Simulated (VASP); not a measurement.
# KCl (I4mm) in VASP: electric field gradients with PBE

Aim: the electric field gradients of KCl with PBE.

All numbers are computed with VASP 6.6.1; they aren't measurements. Logs are shortened: lines on timing, memory, paths and dates and some standing lists are left out, and cuts for length are marked.

### 1 The cell of the first run

The structure is tetragonal, space group I4mm (No. 107). Conventional cell: a = 4.463 Å, b = 4.463 Å, c = 6.312 Å, α = 90.00°, β = 90.00°, γ = 90.00°. Within 4.0 Å of K (site symmetry 4mm) lie 6 Cl at 3.04 to 3.28 Å. Within 4.0 Å of Cl (site symmetry 4mm) lie 6 K at 3.04 to 3.28 Å.

### 2 Electric field gradients, PBE (atom 2 (Cl) moved by [0.12, 0.0, 0.0] A)

INCAR reads:

```
ALGO     = Normal         # electronic algorithm
EDIFF    = 1E-8           # SCF threshold, eV
ENCUT    = 400            # plane-wave cutoff, eV
GGA      = PE             # functional
GGA_COMPAT= False        
ISIF     = 2              # what is computed and relaxed
ISMEAR   = -1             # smearing method
LASPH    = True           # aspherical terms in the spheres
LCHARG   = False          # write CHGCAR
LEFG     = True         
LREAL    = False          # projectors in reciprocal space
LWAVE    = False          # write WAVECAR
NBANDS   = 15             # bands
NELM     = 120            # most SCF steps
PREC     = Accurate       # precision mode
SIGMA    = 0.03           # smearing width, eV
```

KPOINTS reads:

```
k-points
0
Gamma
  7 7 7
```

POSCAR reads:

```
KCl
1.0
    0.0000000000      3.1561000000      3.1561000000
    3.1561000000      0.0000000000      3.1561000000
    3.1561000000      3.1561000000      0.0000000000
K Cl
1 1
Direct
    0.0000000000      0.0000000000      0.0000000000
    0.4809891955      0.5190108045      0.5190108045
```

Potentials or basis: VASP PAW PBE potentials, release 64 (K_sv, Cl).

Started as:

```console
cat potpaw_PBE.64/K_sv/POTCAR potpaw_PBE.64/Cl/POTCAR > POTCAR
mpirun -np 1 vasp_std > vasp.out
```

OUTCAR:

```text
EDIFF = 1E-8
   ENCUT = 400
   GGA = PE
   ISIF = 2
   ISMEAR = -1
   LASPH = True
   LREAL = False
   NELM = 120
   PREC = Accurate

 ion  position               nearest neighbor table
   1  0.000  0.000  0.000-   2 3.04   2 3.16   2 3.16   2 3.16   2 3.16
   2  0.481  0.519  0.519-   1 3.04   1 3.16   1 3.16   1 3.16   1 3.16

  LATTYP: Found a face centered cubic cell.
 ALAT       =     6.3122000000

  Lattice vectors:

 A1 = (   0.0000000000,   3.1561000000,   3.1561000000)
 A2 = (   3.1561000000,   0.0000000000,   3.1561000000)
 A3 = (   3.1561000000,   3.1561000000,   0.0000000000)

Analysis of symmetry for initial positions (statically):
=====================================================================
 Subroutine PRICEL returns:
 Original cell was already a primitive cell.

 Routine SETGRP: Setting up the symmetry group for a
 face centered cubic supercell.

 Subroutine GETGRP returns: Found  8 space group operations
 (whereof  8 operations were pure point group operations)
 out of a pool of 48 trial point group operations.

The static configuration has the point symmetry C_4v.

Analysis of symmetry for dynamics (positions and initial velocities):
=====================================================================
 Subroutine PRICEL returns:
 Original cell was already a primitive cell.

 Routine SETGRP: Setting up the symmetry group for a
 face centered cubic supercell.

 Subroutine GETGRP returns: Found  8 space group operations
 (whereof  8 operations were pure point group operations)
 out of a pool of 48 trial point group operations.

The dynamic configuration has the point symmetry C_4v.

 Subroutine INISYM returns: Found  8 space group operations
 (whereof  8 operations are pure point group operations),
 and found     1 'primitive' translations

----------------------------------------------------------------------------------------

                                     Primitive cell

  volume of cell :      62.8756

  direct lattice vectors                    reciprocal lattice vectors
     0.000000000  3.156100000  3.156100000    -0.158423371  0.158423371  0.158423371
     3.156100000  0.000000000  3.156100000     0.158423371 -0.158423371  0.158423371
     3.156100000  3.156100000  0.000000000     0.158423371  0.158423371 -0.158423371

  length of vectors
     4.463399424  4.463399424  4.463399424     0.274397327  0.274397327  0.274397327

  position of ions in fractional coordinates (direct lattice)
     0.000000000  0.000000000  0.000000000
     0.480989196  0.519010804  0.519010804

  ion indices of the primitive-cell ions
   primitive index   ion index
                 1           1
                 2           2

----------------------------------------------------------------------------------------

 KPOINTS: k-points

Automatic generation of k-mesh.
 Grid dimensions read from file:
 generate k-points for:    7    7    7

 Generating k-lattice:

  Cartesian coordinates                     Fractional coordinates (reciprocal lattice)
    -0.022631910  0.022631910  0.022631910     0.142857143  0.000000000  0.000000000
     0.022631910 -0.022631910  0.022631910     0.000000000  0.142857143  0.000000000
     0.022631910  0.022631910 -0.022631910     0.000000000  0.000000000  0.142857143

  Length of vectors
     0.039199618  0.039199618  0.039199618

  Shift w.r.t. Gamma in fractional coordinates (k-lattice)
     0.000000000  0.000000000  0.000000000

 Subroutine IBZKPT returns following result:
 ===========================================

 Found     40 irreducible k-points:

 Following reciprocal coordinates:
            Coordinates               Weight
  0.000000  0.000000  0.000000      1.000000
  0.142857  0.000000  0.000000      8.000000
  0.285714  0.000000  0.000000      8.000000
  0.428571  0.000000  0.000000      8.000000
  0.142857  0.142857  0.000000      4.000000
  0.000000  0.142857  0.142857      2.000000
[... 16 lines left out ...]
 -0.285714  0.285714  0.000000      8.000000
  0.000000 -0.285714  0.285714      4.000000
 [... further k-points ...]
   k-points           NKPTS =     40   k-points in BZ     NKDIM =     40   number of bands    NBANDS=     15
   number of dos      NEDOS =    301   number of ions     NIONS =      2
   total plane-waves  NPLWV =  27000
   dimension x,y,z NGX =    30 NGY =   30 NGZ =   30
   dimension x,y,z NGXF=    60 NGYF=   60 NGZF=   60
   ions per type =               1   1
   NGX,Y,Z   is equivalent  to a cutoff of  11.17, 11.17, 11.17 a.u.
   NGXF,Y,Z  is equivalent  to a cutoff of  22.35, 22.35, 22.35 a.u.
 SYSTEM =  unknown system
   PREC   = accura    normal or accurate (medium, high low for compatibility)
   ISTART =      0    job   : 0-new  1-cont  2-samecut
   ICHARG =      2    charge: 1-file 2-atom 10-const
   ISPIN  =      1    spin polarized calculation?
   LNONCOLLINEAR =      F non collinear calculations
   LSORBIT =      F    spin-orbit coupling
   LASPH  =      T    aspherical Exc in radial PAW
   ENCUT  =  400.0 eV  29.40 Ry    5.42 a.u.   7.28  7.28  7.28*2*pi/ulx,y,z
   NELM   =    120;   NELMIN=  2; NELMDL= -5     # of ELM steps
   EDIFF  = 0.1E-07   stopping-criterion for ELM
   LREAL  =      F    real-space projection
   EDIFFG = 0.1E-06   stopping-criterion for IOM
   NSW    =      0    number of steps for IOM
   IBRION =     -1    ionic relax: 0-MD 1-quasi-New 2-CG
   NFREE  =      0    steps in history (QN), initial steepest desc. (CG)
   ISIF   =      2    stress and relaxation
   ISYM   =      2    0-nonsym 1-usesym 2-fastsym
   POTIM  = 0.5000    time-step for ionic-motion
   TEBEG  =    0.0;   TEEND  =   0.0 temperature during run
   PSTRESS=    0.0 pullay stress
   NELECT =      16.0000    total number of electrons
   NUPDOWN=      -1.0000    fix difference up-down
   EMIN   =  10.00;   EMAX   =-10.00  energy-range for DOS
   EFERMI =   0.00;   METHOD = LEGACY
   ISMEAR =    -1;   SIGMA  =   0.03  broadening in eV -4-tet -1-fermi 0-gaus
   EFERMI_NEDOS =   21; number of points for ismear=-14 and -15
   IALGO  =     38    algorithm
   IMIX   =      4    mixing-type and parameters
     AMIX     =   0.40;   BMIX     =  1.00
     AMIX_MAG =   1.60;   BMIX_MAG =  1.00
  volume/ion in A,a.u.               =      31.44       212.15
  Fermi-wavevector in a.u.,A,eV,Ry     =   1.037419  1.960437 14.643101  1.076238
  Thomas-Fermi vector in A             =   2.171856
   LORBIT       =      0    0 simple, 1 ext, 2 COOP (PROOUT), +10 PAW based schemes
   GGA     = PE    functional components
   LHFCALC =     F    Hartree Fock is set to
   AEXX    =    0.0000 exact exchange contribution
   IVDW    =     0    specifies the selected vdW correction
   LEPSILON=     F    determine dielectric tensor
   LRPA    =     F    only Hartree local field effects (RPA)
 non-spin polarized calculation
  energy-cutoff  :      400.00
  volume of cell :       62.88
 maximum number of plane-waves:      1155
 NGX is ok and might be reduce to    30

 number of electron      16.0000002 magnetization

 Free energy of the ion-electron system (eV)
  ---------------------------------------------------
  ext. energy  EPLUGINS =         0.00000000
  ---------------------------------------------------
  free energy    TOTEN  =        -6.79667443 eV

  energy without entropy =       -6.79667443  energy(sigma->0) =       -6.79667443

 E-fermi :  -1.1778     XC(G=0):  -7.4995

 val. band max:       -1.8825488053   @ k =   0.0000   0.0000   0.0000
 cond. band min:       3.2758749137   @ k =   0.0000   0.0000   0.0000
 fundamental gap:      5.1584237190
 Fermi energy:        -1.1777527625

 k-point     1 :       0.0000    0.0000    0.0000
  band No.  band energies     occupation
      1     -29.0936      2.00000
      2     -13.9928      2.00000
      3     -12.5539      2.00000
      4     -12.5539      2.00000
      5     -12.5520      2.00000
      6      -1.8830      2.00000
      7      -1.8830      2.00000
      8      -1.8825      2.00000
      9       3.2759      0.00000
     10       6.5075      0.00000
     11       6.5130      0.00000
     12       6.5130      0.00000
     13       7.3753      0.00000
     14       7.4024      0.00000
     15      11.0326      0.00000

 k-point     2 :       0.1429    0.0000    0.0000
  band No.  band energies     occupation
      1     -29.0917      2.00000
      2     -14.0311      2.00000
      3     -12.5583      2.00000
      4     -12.5557      2.00000
      5     -12.5015      2.00000
      6      -2.1197      2.00000
      7      -1.9450      2.00000
      8      -1.9433      2.00000
      9       3.7510      0.00000
     10       6.3566      0.00000
     11       6.7544      0.00000
     12       6.7554      0.00000
     13       7.6555      0.00000
     14       7.6861      0.00000
     15      11.7436      0.00000

 k-point     3 :       0.2857    0.0000    0.0000
  band No.  band energies     occupation
      1     -29.0874      2.00000
      2     -14.1095      2.00000
      3     -12.5621      2.00000
      4     -12.5598      2.00000
      5     -12.4012      2.00000
      6      -2.5672      2.00000
      7      -2.0785      2.00000
      8      -2.0767      2.00000
      9       4.7974      0.00000
     10       6.2927      0.00000
     11       7.4379      0.00000
     12       7.4402      0.00000
     13       8.3955      0.00000
     14       8.4288      0.00000
     15      11.3113      0.00000
[... 343 lines left out ...]
 k-point    23 :      -0.2857    0.2857    0.0000
  band No.  band energies     occupation
      1     -29.0823      2.00000
      2     -14.0835      2.00000
      3     -12.6304      2.00000
      4     -12.5722      2.00000
      5     -12.4004      2.00000
      6      -2.6643      2.00000
      7      -2.2770      2.00000
      8      -2.1946      2.00000
      9       5.9303      0.00000
     10       6.4371      0.00000
     11       7.7865      0.00000
     12       8.2953      0.00000
     13       8.5496      0.00000
     14       9.9477      0.00000
     15      10.0519      0.00000

 k-point    24 :       0.0000   -0.2857    0.2857
  band No.  band energies     occupation
      1     -29.0823      2.00000
      2     -14.0831      2.00000
      3     -12.6340      2.00000
      4     -12.5706      2.00000
      5     -12.3995      2.00000
      6      -2.6647      2.00000
      7      -2.2699      2.00000
      8      -2.1949      2.00000
      9       5.9397      0.00000
     10       6.3594      0.00000
     11       7.8632      0.00000
     12       8.2660      0.00000
     13       8.5729      0.00000
     14       9.9196      0.00000
     15      10.0638      0.00000

 [... further k-points ...]

------------------------ aborting loop because EDIFF is reached ----------------------------------------

  FORCE on cell =-STRESS in cart. coord.  units (eV):
  Direction    XX          YY          ZZ          XY          YZ          ZX
  --------------------------------------------------------------------------------------
  -------------------------------------------------------------------------------------
  Total        0.3727596      0.2277633      0.2277633      0.0000000     -0.0000000      0.0000000
  in kB        9.4985477      5.8037942      5.8037942      0.0000000     -0.0000000      0.0000000
  external PRESSURE =       7.0353787 kB  Pullay stress =       0.0000000 kB

 VOLUME and BASIS-vectors are now :
 -----------------------------------------------------------------------------
  energy-cutoff  :      400.00
  volume of cell :       62.88
      direct lattice vectors                 reciprocal lattice vectors
     0.000000000  3.156100000  3.156100000    -0.158423371  0.158423371  0.158423371
     3.156100000  0.000000000  3.156100000     0.158423371 -0.158423371  0.158423371
     3.156100000  3.156100000  0.000000000     0.158423371  0.158423371 -0.158423371

 POSITION                                       TOTAL-FORCE (eV/Angst)
 -----------------------------------------------------------------------------------
      0.00000      0.00000      0.00000         0.162631      0.000000      0.000000
      3.27610      3.15610      3.15610        -0.162631      0.000000      0.000000
 -----------------------------------------------------------------------------------
    total drift:                               -0.000010     -0.000000     -0.000000

  FREE ENERGIE OF THE ION-ELECTRON SYSTEM (eV)
  ---------------------------------------------------
  free  energy   TOTEN  =        -6.7966744265 eV

  energy  without entropy=       -6.7966744265  energy(sigma->0) =       -6.79667443

 Electric field gradients (V/A^2)
---------------------------------------------------------------------
 ion       V_xx      V_yy      V_zz      V_xy      V_xz      V_yz
---------------------------------------------------------------------
   1      -1.032     0.516     0.516     0.000     0.000     0.000
   2      -1.022     0.511     0.511    -0.001    -0.001    -0.001
---------------------------------------------------------------------

 Electric field gradients after diagonalization (V/A^2)
 (convention: |V_zz| > |V_xx| > |V_yy|)
----------------------------------------------------------------------
 ion       V_xx      V_yy      V_zz     asymmetry (V_yy - V_xx)/ V_zz
----------------------------------------------------------------------
   1       0.516     0.515    -1.032       0.001
   2       0.512     0.510    -1.022       0.002
----------------------------------------------------------------------

           NMR quadrupolar parameters

 Cq : quadrupolar parameter    Cq=e*Q*V_zz/h
 eta: asymmetry parameters     (V_yy - V_xx)/ V_zz
 Q  : nuclear electric quadrupole moment in mb (millibarn)
----------------------------------------------------------------------
 ion       Cq(MHz)       eta       Q (mb)
----------------------------------------------------------------------
   1      -0.002       0.001       1.000
   2      -0.002       0.002       1.000
----------------------------------------------------------------------
```

Run time: 28 s. Hardware: 1 thread of Intel Xeon Platinum 8259CL at 2.50GHz (Skylake/Cascade Lake), shared host; peak memory 0.17 GiB.

Results:

| Quantity | Value |
| --- | --- |
| Free energy | -6.7967 eV |
| Pressure | 0.7 GPa |
| Largest force | 0.163 eV/Å |
| Band gap on the k mesh | 5.16 eV |
| Largest electric field gradient by atom | K -1.0; Cl -1.0 V/Å² |

Forces on the atoms (eV/Å):
```
K    0.163  0.000  0.000
Cl  -0.163  0.000  0.000
```

Stress tensor (GPa, compression positive):
```
0.95 0.00 0.00
0.00 0.58 0.00
0.00 0.00 0.58
```

Electric field gradients, principal values (V/Å²):
| atom | least | middle | greatest (by size) |
| --- | --- | --- | --- |
| 1 K | 0.515 | 0.516 | -1.032 |
| 2 Cl | 0.510 | 0.512 | -1.022 |

Caveat: the cell differs from its parent crystal (atom 2 (Cl) moved by [0.12, 0.0, 0.0] A); without QUAD_EFG the Cq values of the log hold for a quadrupole moment of 1 mb, not for the nuclei. A k mesh can miss the band edges.
